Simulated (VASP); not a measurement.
# Ga2SnSe (P-3m1) in VASP: further runs

The runs below take Ga2SnSe through single point, with PBE.

Program: VASP 6.6.1. These are calculated values, not measurements. Logs are shortened: lines on timing, memory, paths and dates and some standing lists are left out, and cuts for length are marked.

## Step 1: The cell of the first run

Symmetry: P-3m1, No. 164, trigonal system. The conventional cell has a = 3.835 Å, b = 3.835 Å, c = 15.624 Å, α = 90.00°, β = 90.00°, γ = 120.00°. Within 3.3 Å of Ga (site symmetry 3m) lie 1 Ga at 2.52 Å and 3 Se at 2.53 Å. Within 3.6 Å of Ga (site symmetry 3m) lie 3 Ga at 2.69 Å and 4 Sn at 2.86 to 3.35 Å. Within 3.9 Å of Sn (site symmetry 3m) lie 4 Ga at 2.86 to 3.35 Å and 3 Se at 3.53 Å and 6 Sn at 3.83 Å. Within 3.3 Å of Se (site symmetry 3m) lie 3 Ga at 2.53 Å.

## Step 2: Single point, PBE

The input, INCAR:

```
SYSTEM = Ga2SnSe
PREC = Accurate ; ENCUT = 500
EDIFF = 1E-6 ; ISMEAR = 0
SIGMA = 0.15 ; LREAL = .FALSE.
LASPH = .TRUE. ; NELM = 120
ALGO = Normal ; ISIF = 2
LWAVE = .FALSE. ; LCHARG = .FALSE.
GGA = PE ; NBANDS = 56
GGA_COMPAT = .FALSE.
```

The input, KPOINTS:

```
Automatic mesh
0
G
  4 4 1
  0 0 0
```

The input, POSCAR:

```
Ga2SnSe
1.0
    3.8345886068      0.0000000000      0.0000000000
   -1.9172943034      3.3208511465      0.0000000000
    0.0000000000      0.0000000000     15.6236733112
Ga Sn Se
4 2 2
Direct
    0.0000000000      0.0000000000      0.0804979151
    0.0000000000      0.0000000000      0.9195020849
    0.3333333333      0.6666666667      0.4508712708
    0.6666666667      0.3333333333      0.5491287292
    0.3333333333      0.6666666667      0.6653280928
    0.6666666667      0.3333333333      0.3346719072
    0.3333333333      0.6666666667      0.1586486427
    0.6666666667      0.3333333333      0.8413513573
```

Potentials or basis: VASP PAW PBE potentials, release 64 (Ga_d, Sn_d, Se).

Launch:

```bash
cat potpaw_PBE.64/Ga_d/POTCAR potpaw_PBE.64/Sn_d/POTCAR potpaw_PBE.64/Se/POTCAR > POTCAR
mpirun -np 1 vasp_std > vasp.out
```

OUTCAR:

```text
SYSTEM = Ga2SnSe
   PREC = Accurate
   ENCUT = 500
   EDIFF = 1E-6
   ISMEAR = 0
   LREAL = .FALSE.
   LASPH = .TRUE.
   NELM = 120
   ISIF = 2
   GGA = PE

 ion  position               nearest neighbor table
   1  0.000  0.000  0.080-   2 2.52   7 2.53   7 2.53   7 2.53
   2  0.000  0.000  0.920-   1 2.52   8 2.53   8 2.53   8 2.53
   3  0.333  0.667  0.451-   4 2.69   4 2.69   4 2.69   6 2.86   6 2.86   6 2.86
   4  0.667  0.333  0.549-   3 2.69   3 2.69   3 2.69   5 2.86   5 2.86   5 2.86
   5  0.333  0.667  0.665-   4 2.86   4 2.86   4 2.86
   6  0.667  0.333  0.335-   3 2.86   3 2.86   3 2.86
   7  0.333  0.667  0.159-   1 2.53   1 2.53   1 2.53
   8  0.667  0.333  0.841-   2 2.53   2 2.53   2 2.53

  LATTYP: Found a hexagonal cell.
 ALAT       =     3.8345886068
 C/A-ratio  =     4.0744066478

  Lattice vectors:

 A1 = (   3.8345886068,   0.0000000000,   0.0000000000)
 A2 = (  -1.9172943034,   3.3208511465,   0.0000000000)
 A3 = (   0.0000000000,   0.0000000000,  15.6236733112)

Analysis of symmetry for initial positions (statically):
=====================================================================
 Subroutine PRICEL returns:
 Original cell was already a primitive cell.

 Routine SETGRP: Setting up the symmetry group for a
 hexagonal supercell.

 Subroutine GETGRP returns: Found 12 space group operations
 (whereof 12 operations were pure point group operations)
 out of a pool of 24 trial point group operations.

The static configuration has the point symmetry D_3d.

Analysis of symmetry for dynamics (positions and initial velocities):
=====================================================================
 Subroutine PRICEL returns:
 Original cell was already a primitive cell.

 Routine SETGRP: Setting up the symmetry group for a
 hexagonal supercell.

 Subroutine GETGRP returns: Found 12 space group operations
 (whereof 12 operations were pure point group operations)
 out of a pool of 24 trial point group operations.

The dynamic configuration has the point symmetry D_3d.

 Subroutine INISYM returns: Found 12 space group operations
 (whereof 12 operations are pure point group operations),
 and found     1 'primitive' translations

----------------------------------------------------------------------------------------

                                     Primitive cell

  volume of cell :     198.9534

  direct lattice vectors                    reciprocal lattice vectors
     3.834588607  0.000000000  0.000000000     0.260784168  0.150563810  0.000000000
    -1.917294303  3.320851146  0.000000000     0.000000000  0.301127619  0.000000000
     0.000000000  0.000000000 15.623673311     0.000000000  0.000000000  0.064005435

  length of vectors
     3.834588607  3.834588607 15.623673311     0.301127619  0.301127619  0.064005435

  position of ions in fractional coordinates (direct lattice)
     0.000000000  0.000000000  0.080497915
     0.000000000  0.000000000  0.919502085
     0.333333333  0.666666667  0.450871271
     0.666666667  0.333333333  0.549128729
     0.333333333  0.666666667  0.665328093
     0.666666667  0.333333333  0.334671907
     0.333333333  0.666666667  0.158648643
     0.666666667  0.333333333  0.841351357

  ion indices of the primitive-cell ions
   primitive index   ion index
                 1           1
                 2           2
                 3           3
                 4           4
                 5           5
                 6           6
                 7           7
                 8           8

----------------------------------------------------------------------------------------

 KPOINTS: Automatic mesh

Automatic generation of k-mesh.
 Grid dimensions read from file:
 generate k-points for:    4    4    1

 Generating k-lattice:

  Cartesian coordinates                     Fractional coordinates (reciprocal lattice)
     0.065196042  0.037640952  0.000000000     0.250000000  0.000000000  0.000000000
     0.000000000  0.075281905  0.000000000     0.000000000  0.250000000  0.000000000
     0.000000000  0.000000000  0.064005435     0.000000000  0.000000000  1.000000000

  Length of vectors
     0.075281905  0.075281905  0.064005435

  Shift w.r.t. Gamma in fractional coordinates (k-lattice)
     0.000000000  0.000000000  0.000000000

 Subroutine IBZKPT returns following result:
 ===========================================

 Found      4 irreducible k-points:

 Following reciprocal coordinates:
            Coordinates               Weight
  0.000000  0.000000  0.000000      1.000000
  0.250000  0.000000  0.000000      6.000000
  0.500000  0.000000  0.000000      3.000000
  0.250000  0.250000  0.000000      6.000000
   k-points           NKPTS =      4   k-points in BZ     NKDIM =      4   number of bands    NBANDS=     56
   number of dos      NEDOS =    301   number of ions     NIONS =      8
   total plane-waves  NPLWV =  94080
   dimension x,y,z NGX =    28 NGY =   28 NGZ =  120
   dimension x,y,z NGXF=    56 NGYF=   56 NGZF=  240
   ions per type =               4   2   2
   NGX,Y,Z   is equivalent  to a cutoff of  12.14, 12.14, 12.77 a.u.
   NGXF,Y,Z  is equivalent  to a cutoff of  24.28, 24.28, 25.54 a.u.
 SYSTEM =  Ga2SnSe
   PREC   = accura    normal or accurate (medium, high low for compatibility)
   ISTART =      0    job   : 0-new  1-cont  2-samecut
   ICHARG =      2    charge: 1-file 2-atom 10-const
   ISPIN  =      1    spin polarized calculation?
   LNONCOLLINEAR =      F non collinear calculations
   LSORBIT =      F    spin-orbit coupling
   LASPH  =      T    aspherical Exc in radial PAW
   ENCUT  =  500.0 eV  36.75 Ry    6.06 a.u.   6.99  6.99 28.49*2*pi/ulx,y,z
   NELM   =    120;   NELMIN=  2; NELMDL= -5     # of ELM steps
   EDIFF  = 0.1E-05   stopping-criterion for ELM
   LREAL  =      F    real-space projection
   EDIFFG = 0.1E-04   stopping-criterion for IOM
   NSW    =      0    number of steps for IOM
   IBRION =     -1    ionic relax: 0-MD 1-quasi-New 2-CG
   NFREE  =      0    steps in history (QN), initial steepest desc. (CG)
   ISIF   =      2    stress and relaxation
   ISYM   =      2    0-nonsym 1-usesym 2-fastsym
   POTIM  = 0.5000    time-step for ionic-motion
   TEBEG  =    0.0;   TEEND  =   0.0 temperature during run
   PSTRESS=    0.0 pullay stress
   NELECT =      92.0000    total number of electrons
   NUPDOWN=      -1.0000    fix difference up-down
   EMIN   =  10.00;   EMAX   =-10.00  energy-range for DOS
   EFERMI =   0.00;   METHOD = LEGACY
   ISMEAR =     0;   SIGMA  =   0.15  broadening in eV -4-tet -1-fermi 0-gaus
   EFERMI_NEDOS =   21; number of points for ismear=-14 and -15
   IALGO  =     38    algorithm
   IMIX   =      4    mixing-type and parameters
     AMIX     =   0.40;   BMIX     =  1.00
     AMIX_MAG =   1.60;   BMIX_MAG =  1.00
  volume/ion in A,a.u.               =      24.87       167.83
  Fermi-wavevector in a.u.,A,eV,Ry     =   1.265961  2.392319 21.805476  1.602657
  Thomas-Fermi vector in A             =   2.399187
   LORBIT       =      0    0 simple, 1 ext, 2 COOP (PROOUT), +10 PAW based schemes
   GGA     = PE    functional components
   LHFCALC =     F    Hartree Fock is set to
   AEXX    =    0.0000 exact exchange contribution
   IVDW    =     0    specifies the selected vdW correction
   LEPSILON=     F    determine dielectric tensor
   LRPA    =     F    only Hartree local field effects (RPA)
 non-spin polarized calculation
 Gauss-broadening in eV      SIGMA  =   0.15
  energy-cutoff  :      500.00
  volume of cell :      198.95
 maximum number of plane-waves:      5073
 NGX is ok and might be reduce to    28
   NGX = 13   NGY = 13   NGZ = 57

 number of electron      92.0000015 magnetization

 Free energy of the ion-electron system (eV)
  ---------------------------------------------------
  ext. energy  EPLUGINS =         0.00000000
  ---------------------------------------------------
  free energy    TOTEN  =       -27.92570720 eV

  energy without entropy =      -27.91464021  energy(sigma->0) =      -27.92017370

 E-fermi :   5.2058     XC(G=0):  -9.7265

 val. band max:        5.0515226975   @ k =   0.5000   0.0000   0.0000
 cond. band min:       5.3604964172   @ k =   0.5000   0.0000   0.0000
 fundamental gap:      0.3089737196
 Fermi energy:         5.2058093898

 k-point     1 :       0.0000    0.0000    0.0000
  band No.  band energies     occupation
      1     -16.4142      2.00000
      2     -16.4141      2.00000
      3     -16.4141      2.00000
      4     -16.4139      2.00000
      5     -16.4139      2.00000
      6     -16.4139      2.00000
[... 48 lines left out ...]
     55       9.4351      0.00000
     56      10.2270      0.00000

 k-point     2 :       0.2500    0.0000    0.0000
  band No.  band energies     occupation
      1     -16.4221      2.00000
      2     -16.4216      2.00000
      3     -16.4064      2.00000
      4     -16.4059      2.00000
      5     -16.4059      2.00000
      6     -16.4057      2.00000
[... 48 lines left out ...]
     55       9.6767      0.00000
     56       9.8539      0.00000

 k-point     3 :       0.5000    0.0000    0.0000
  band No.  band energies     occupation
      1     -16.4304      2.00000
      2     -16.4298      2.00000
      3     -16.4130      2.00000
      4     -16.4127      2.00000
      5     -16.4061      2.00000
      6     -16.4059      2.00000
[... 48 lines left out ...]
     55       8.5818      0.00000
     56       9.2859      0.00000

 k-point     4 :       0.2500    0.2500    0.0000
  band No.  band energies     occupation
      1     -16.4211      2.00000
      2     -16.4210      2.00000
      3     -16.4108      2.00000
      4     -16.4106      2.00000
      5     -16.3964      2.00000
      6     -16.3964      2.00000
[... 48 lines left out ...]
     55       9.7290      0.00000
     56       9.9920      0.00000

------------------------ aborting loop because EDIFF is reached ----------------------------------------

  FORCE on cell =-STRESS in cart. coord.  units (eV):
  Direction    XX          YY          ZZ          XY          YZ          ZX
  --------------------------------------------------------------------------------------
  -------------------------------------------------------------------------------------
  Total        0.2249883      0.2249883      0.4858545     -0.0000000      0.0000000      0.0000000
  in kB        1.8118375      1.8118375      3.9126004     -0.0000000      0.0000000      0.0000000
  external PRESSURE =       2.5120918 kB  Pullay stress =       0.0000000 kB

 VOLUME and BASIS-vectors are now :
 -----------------------------------------------------------------------------
  energy-cutoff  :      500.00
  volume of cell :      198.95
      direct lattice vectors                 reciprocal lattice vectors
     3.834588607  0.000000000  0.000000000     0.260784168  0.150563810  0.000000000
    -1.917294303  3.320851146  0.000000000     0.000000000  0.301127619  0.000000000
     0.000000000  0.000000000 15.623673311     0.000000000  0.000000000  0.064005435

 POSITION                                       TOTAL-FORCE (eV/Angst)
 -----------------------------------------------------------------------------------
      0.00000      0.00000      1.25767        -0.000000      0.000000     -0.015573
      0.00000      0.00000     14.36600         0.000000      0.000000      0.015573
     -0.00000      2.21390      7.04427         0.000000     -0.000000      0.005462
      1.91729      1.10695      8.57941        -0.000000      0.000000     -0.005462
     -0.00000      2.21390     10.39487        -0.000000      0.000000     -0.064078
      1.91729      1.10695      5.22880         0.000000      0.000000      0.064078
     -0.00000      2.21390      2.47867        -0.000000      0.000000     -0.024760
      1.91729      1.10695     13.14500        -0.000000     -0.000000      0.024760
 -----------------------------------------------------------------------------------
    total drift:                                0.000000      0.000000      0.000000

  FREE ENERGIE OF THE ION-ELECTRON SYSTEM (eV)
  ---------------------------------------------------
  free  energy   TOTEN  =       -27.9257071960 eV

  energy  without entropy=      -27.9146402109  energy(sigma->0) =      -27.92017370
```

Wall time 56 s (1 thread of Intel Xeon (Emerald Rapids), shared host); peak memory 0.31 GiB.

What came out:

```
Free energy            : -27.9257 eV
Pressure               : 0.3 GPa
Largest force          : 0.064 eV/Å
Band gap on the k mesh : zero (bands 46 and 47 overlap by 2.98 eV)
```

Forces on the atoms (eV/Å):
```
Ga   0.000  0.000 -0.016
Ga   0.000  0.000  0.016
Ga   0.000  0.000  0.005
Ga   0.000  0.000 -0.005
Sn   0.000  0.000 -0.064
Sn   0.000  0.000  0.064
Se   0.000  0.000 -0.025
Se   0.000  0.000  0.025
```

Stress tensor (GPa, compression positive):
```
0.18 0.00 0.00
0.00 0.18 0.00
0.00 0.00 0.39
```

Caveat: the k points lie up to 0.47 Å⁻¹ apart, too coarse for converged energies and pressures of a metal; spin-orbit coupling is left out, which moves the levels of the heavy elements.

## Step 3: Single point, PBE

The input, INCAR:

```
ALGO = Normal
EDIFF = 1E-6
ENCUT = 500
GGA = PE
GGA_COMPAT = F
ISIF = 2
ISMEAR = 0
LASPH = T
LCHARG = T
LELF = T
LREAL = F
LVHAR = T
LWAVE = F
NBANDS = 31
NELM = 120
PREC = Accurate
SIGMA = 0.15
```

The input, KPOINTS:

```
k-points
0
Gamma
  4 4 2
```

The input, POSCAR:

```
Ga2SnSe
1.0
    3.8612153831     -0.0000000030      0.0000000000
   -1.9306076890      3.3439106127      0.0000000000
    0.0000000000      0.0000000000      7.2474998814
Ga Sn Se
2 1 1
Direct
    0.3333333333      0.6666666667      0.2259542578
    0.6666666667      0.3333333333      0.7740457422
    0.0000000000      0.0000000000      0.5000000000
    0.0000000000      0.0000000000      0.0000000000
```

Potentials or basis: VASP PAW PBE potentials, release 64 (Ga_d, Sn_d, Se).

Launch:

```bash
cat potpaw_PBE.64/Ga_d/POTCAR potpaw_PBE.64/Sn_d/POTCAR potpaw_PBE.64/Se/POTCAR > POTCAR
mpirun -np 1 vasp_std > vasp.out
```

OUTCAR:

```text
EDIFF = 1E-6
   ENCUT = 500
   GGA = PE
   ISIF = 2
   ISMEAR = 0
   LASPH = T
   LREAL = F
   NELM = 120
   PREC = Accurate

 ion  position               nearest neighbor table
   1  0.333  0.667  0.226-   4 2.77   4 2.77   4 2.77   3 2.99   3 2.99   3 2.99
   2  0.667  0.333  0.774-   4 2.77   4 2.77   4 2.77   3 2.99   3 2.99   3 2.99
   3  0.000  0.000  0.500-   1 2.99   2 2.99   1 2.99   2 2.99   2 2.99   1 2.99
[... 455 lines left out ...]
  Direction    XX          YY          ZZ          XY          YZ          ZX
  --------------------------------------------------------------------------------------
  -------------------------------------------------------------------------------------
  Total       -0.2256021     -0.2256021      0.0874861      0.0000000      0.0000000      0.0000000
  in kB       -3.8626626     -3.8626626      1.4978994      0.0000000      0.0000000      0.0000000
  external PRESSURE =      -2.0758086 kB  Pullay stress =       0.0000000 kB

 VOLUME and BASIS-vectors are now :
 -----------------------------------------------------------------------------
  energy-cutoff  :      500.00
  volume of cell :       93.58
      direct lattice vectors                 reciprocal lattice vectors
     3.861215383 -0.000000003  0.000000000     0.258985812  0.149525528  0.000000000
    -1.930607689  3.343910613  0.000000000     0.000000000  0.299051056  0.000000000
     0.000000000  0.000000000  7.247499881     0.000000000  0.000000000  0.137978616

 POSITION                                       TOTAL-FORCE (eV/Angst)
 -----------------------------------------------------------------------------------
      0.00000      2.22927      1.63760        -0.000000     -0.000000      0.060018
      1.93061      1.11464      5.60990        -0.000000      0.000000     -0.060018
      0.00000      0.00000      3.62375         0.000000     -0.000000      0.000000
      0.00000      0.00000      0.00000         0.000000     -0.000000      0.000000
 -----------------------------------------------------------------------------------
    total drift:                                0.000000     -0.000000     -0.000000

  FREE ENERGIE OF THE ION-ELECTRON SYSTEM (eV)
  ---------------------------------------------------
  free  energy   TOTEN  =       -13.7421669117 eV

  energy  without entropy=      -13.7327639915  energy(sigma->0) =      -13.73746545
```

OSZICAR:

```text
N       E                     dE             d eps       ncg     rms          rms(c)
DAV:   1     0.355302651293E+03    0.35530E+03   -0.22173E+04   510   0.230E+03
DAV:   2     0.347667688158E+02   -0.32054E+03   -0.30829E+03   503   0.521E+02
DAV:   3    -0.119399121166E+02   -0.46707E+02   -0.45770E+02   594   0.158E+02
DAV:   4    -0.137793134666E+02   -0.18394E+01   -0.18351E+01   597   0.333E+01
DAV:   5    -0.138305650909E+02   -0.51252E-01   -0.51243E-01   629   0.570E+00    0.378E+00
DAV:   6    -0.137482187572E+02    0.82346E-01   -0.17485E-01   674   0.566E+00    0.223E+00
DAV:   7    -0.137413892578E+02    0.68295E-02   -0.78057E-02   645   0.203E+00    0.487E-01
DAV:   8    -0.137419118238E+02   -0.52257E-03   -0.91219E-03   559   0.900E-01    0.147E-01
DAV:   9    -0.137421386283E+02   -0.22680E-03   -0.13904E-03   562   0.216E-01    0.722E-02
DAV:  10    -0.137421441198E+02   -0.54915E-05   -0.85776E-05   642   0.648E-02    0.333E-02
DAV:  11    -0.137421665723E+02   -0.22453E-04   -0.32647E-05   540   0.355E-02    0.446E-03
DAV:  12    -0.137421669117E+02   -0.33945E-06   -0.22166E-06   473   0.138E-02
   1 F= -.13742167E+02 E0= -.13737465E+02  d E =-.940292E-02
```

stdout:

```text
POSCAR found type information on POSCAR GaSnSe
 POSCAR found :  3 types and       4 ions
 scaLAPACK will be used
 LDA part: xc-table for (Slater+PW92), standard interpolation
 POSCAR, INCAR and KPOINTS ok, starting setup
 FFT: planning ... GRIDC
 FFT: planning ... GRID_SOFT
 FFT: planning ... GRID
 WAVECAR not read
 entering main loop
```

Run time: 42 s. Hardware: 1 thread of Intel Xeon 8481C, shared host; peak memory 0.21 GiB.

What came out:

```
Free energy            : -13.7422 eV
Pressure               : -0.2 GPa
Largest force          : 0.060 eV/Å
Band gap on the k mesh : zero (bands 23 and 24 overlap by 3.75 eV)
```

Forces in eV/Å, atoms in the order of the input:
```
Ga   0.000  0.000  0.060
Ga   0.000  0.000 -0.060
Sn   0.000  0.000  0.000
Se   0.000  0.000  0.000
```

Caveat: the k points lie up to 0.47 Å⁻¹ apart, too coarse for converged energies and pressures of a metal; spin-orbit coupling is left out, which moves the levels of the heavy elements.

The gap in the log of VASP goes by the Fermi energy; the results here count the filled bands.